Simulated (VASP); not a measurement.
Here is a VASP 6.6.1 calculation.

POSCAR

```
CdSe
1.0
    0.0000000000      6.1405423972      6.1405423972
    6.1405423972      0.0000000000      6.1405423972
    6.1405423972      6.1405423972      0.0000000000
Cd Se
8 8
Direct
    0.0000000000      0.0000000000      0.0000000000
    0.0000000000      0.0000000000      0.5000000000
    0.0000000000      0.5000000000      0.0000000000
    0.0000000000      0.5000000000      0.5000000000
    0.5000000000      0.0000000000      0.0000000000
    0.5000000000      0.0000000000      0.5000000000
    0.5000000000      0.5000000000      0.0000000000
    0.5000000000      0.5000000000      0.5000000000
    0.3750000000      0.3750000000      0.3750000000
    0.3750000000      0.3750000000      0.8750000000
    0.3750000000      0.8750000000      0.3750000000
    0.3750000000      0.8750000000      0.8750000000
    0.8750000000      0.3750000000      0.3750000000
    0.8750000000      0.3750000000      0.8750000000
    0.8750000000      0.8750000000      0.3750000000
    0.8750000000      0.8750000000      0.8750000000
```

INCAR.step1

```
PREC = Accurate
ENCUT = 440
ISMEAR = 0
SIGMA = 0.01
LREAL = F
LASPH = T
NELM = 120
NBANDS = 86
GGA = PE
ALGO = Normal
EDIFF = 1E-5
LWAVE = T
LCHARG = F
GGA_COMPAT = F
```

The input INCAR.step2:

```
PREC = Accurate
ENCUT = 440
EDIFF = 1E-7
ISMEAR = 0
SIGMA = 0.01
LREAL = F
LASPH = T
NELM = 120
ALGO = Normal
ISIF = 2
LWAVE = F
LCHARG = F
METAGGA = R2SCAN
LMIXTAU = T
LEFG = T
NBANDS = 86
ISTART = 1
GGA_COMPAT = F
```

The input KPOINTS:

```
regular mesh
0
Gamma
  3 3 3
```

Potentials or basis: VASP PAW PBE potentials, release 64 (Cd, Se).

Run with:

```bash
$ cat potpaw_PBE.64/Cd/POTCAR potpaw_PBE.64/Se/POTCAR > POTCAR
$ cp INCAR.step1 INCAR
$ mpirun -np 1 vasp_std > vasp.out
$ cp INCAR.step2 INCAR
$ mpirun -np 1 vasp_std > vasp.out
```

(1) Predict the pressure.

(2) Estimate the band gap on the k mesh.

## Answers

(1) -0.1 GPa.

(2) 1.02 eV.

Caveat: the PAW data sets were made with another functional, which shifts forces and pressure a little.

Run time: the VASP run behind this (16 atoms in its input) needed 13 min of wall time on one MPI rank of Intel Xeon 8259CL. The host was shared, so the time is rough.
